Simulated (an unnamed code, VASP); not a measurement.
**Li2Cd: VASP beside the unnamed code**

INCAR

```
SYSTEM = Li2Cd
PREC = Accurate ; ENCUT = 600
EDIFF = 1E-6 ; ISMEAR = 0
SIGMA = 0.1 ; LREAL = .False.
LASPH = .True. ; NELM = 100
ALGO = Fast ; ISIF = 3
LWAVE = .False. ; LCHARG = .False.
GGA = PE ; IBRION = 2
NSW = 100 ; EDIFFG = -0.01
```

KPOINTS

```
Automatic mesh
0
Gamma
  8 8 8
  0 0 0
```

The input POSCAR:

```
Li2Cd
1.0
    0.0000000000      3.9099803300      3.9099803300
    3.9099803300      0.0000000000      3.9099803300
    3.9099803300      3.9099803300      0.0000000000
Li Cd
4 2
Direct
    0.6250000000      0.6250000000      0.6250000000
    0.1250000000      0.6250000000      0.6250000000
    0.6250000000      0.6250000000      0.1250000000
    0.6250000000      0.1250000000      0.6250000000
    0.0000000000      0.0000000000      0.0000000000
    0.2500000000      0.2500000000      0.2500000000
```

Input for the unnamed code:

```yaml
crystal:
  lattice:
    - [0.0, 3.90998033, 3.90998033]
    - [3.90998033, 0.0, 3.90998033]
    - [3.90998033, 3.90998033, 0.0]
  atoms:
    - { symbol: Li, position: [0.625, 0.625, 0.625] }
    - { symbol: Li, position: [0.125, 0.625, 0.625] }
    - { symbol: Li, position: [0.625, 0.625, 0.125] }
    - { symbol: Li, position: [0.625, 0.125, 0.625] }
    - { symbol: Cd, position: [0.0, 0.0, 0.0] }
    - { symbol: Cd, position: [0.25, 0.25, 0.25] }
basis:
  ecutwfc: 420
kpoints:
  mp_grid: { grid: [8, 8, 8] }
hamiltonian:
  xc: pbe
scf:
  occupations: { method: gaussian, width: 0.1 }
output:
  forces: true
  stress: true
  eigenvalues: true
relax:
  adjacent_minimum: "off"
  f_tol: 0.01
  max_steps: 80
  cell: { stress_tol: 0.05 }
```

Change from the starting cell: species swapped into the PrMg2 type (Fd-3m, No. 227).

Alike in both runs: task relaxation of cell and atoms; functional PBE; k mesh 8 × 8 × 8; occupations gaussian, width 0.1 eV; no spin polarisation.

```csv
,VASP,unnamed code
version,VASP 6.6.1,unnamed code
potentials or method,"VASP PAW PBE potentials, release 64 (Li_sv, Cd)","scalar-relativistic, plane waves, PAW"
plane-wave cutoff (eV),600,420
valence electrons in the cell,36,52
```

VASP gave:

* gap on the k mesh at the Fermi level, each at its own relaxed structure (eV): none
* relaxed volume (Å³/atom): 17.84
* relaxed length of the cell vector where the two differ most in proportion (Å): 5.329

Q: Which values does the unnamed code return?

A: gap on the k mesh at the Fermi level, each at its own relaxed structure (eV): none; relaxed volume (Å³/atom): 17.98; relaxed length of the cell vector where the two differ most in proportion (Å): 5.343.

A gap of «none» marks a metal or a gap that the smearing closes. VASP's potentials hold 36 valence electrons a cell and the unnamed code's 52, so a difference there can come from the potentials and not from the codes.

Noted on VASP's run: the cutoff is under 1.25 times that of the potentials, so the pressure is a little rough.

Run times:

- unnamed code: 24 s of wall time on 1 thread of an Arm Neoverse V2, started by `dft run input.yaml --threads 1 --pin off --max-ram 2048MiB --backend cpu --events-out ev --progress --plain --runs-dir out`.

Each run was timed once on a host shared with other jobs, which can slow it. The unnamed code's time covers its whole relaxation, of 5 steps. The unnamed code was a development build. These times show the scale of the cost.
